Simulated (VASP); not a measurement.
Set up this calculation in VASP 6.6.1, as the native input.

```
Task                   : single point
Functional             : PBE
Potentials or basis    : VASP PAW PBE potentials, release 64 (Pt)
Cutoff                 : 400 eV
k mesh                 : 8 × 4 × 3
Occupations            : methfessel-paxton, width 0.1 eV
Spin                   : no spin polarisation
Dipole correction      : no
Further INCAR settings : ALGO = Normal; EDIFF = 1e-06; NBANDS = 94
```

The structure of Pt (an interface model) lies in POSCAR:

```
Pt
1.0
    2.8071661392      0.0000000000      0.0000000000
    0.0000000000      6.8761246549      0.0000000000
    0.0000000000      0.0000000000     15.0725775295
Pt
16
Direct
    0.0000000000     -0.0130425881      0.0195661266
    0.5000000000      0.6428896315      0.0673106490
    0.0000000000      0.3299319589      0.1314899743
    0.5000000000     -0.0003505128      0.1875540744
    0.0000000000      0.6668842102      0.2462303171
    0.5000000000      0.3331157898      0.3075334654
    0.0000000000      0.0003505128      0.3662097081
    0.5000000000      0.6700680411      0.4222738082
    0.0000000000      0.3571103685      0.4864531335
    0.5000000000      0.0130425881      0.5341976559
    0.5000000000      0.6191025080      0.6131679702
    0.0000000000      0.0027327824      0.6937679760
    0.5000000000      0.3422003640      0.7488885535
    0.0000000000      0.6577996360      0.8048752290
    0.5000000000     -0.0027327824      0.8599958065
    0.0000000000      0.3808974920      0.9405958123
```

One way to write it, as run:

INCAR

```
ALGO = Normal
EDIFF = 1E-6
ENCUT = 400
GGA = PE
GGA_COMPAT = False
ISIF = 2
ISMEAR = 1
LASPH = True
LCHARG = True
LELF = True
LREAL = False
LVHAR = True
LWAVE = False
NBANDS = 94
NELM = 120
PREC = Accurate
SIGMA = 0.1
```

KPOINTS

```
k-points
0
Gamma
  8 4 3
```

Potentials or basis: VASP PAW PBE potentials, release 64 (Pt).

Run with:

```console
$ cat potpaw_PBE.64/Pt/POTCAR > POTCAR
$ mpirun -np 1 vasp_std > vasp.out
```

It gave:

| Item | Value |
| --- | --- |
| Pressure | -17.9 GPa |
| Largest force | 0.074 eV/Å |
| Band gap on the k mesh | zero (bands 80 and 81 overlap by 0.92 eV) |

Caveat: spin-orbit coupling is left out, which moves the levels of the heavy elements.

It took 41 min on 1 thread of Intel Xeon 8259CL, on a shared host, peak memory 0.55 GiB.
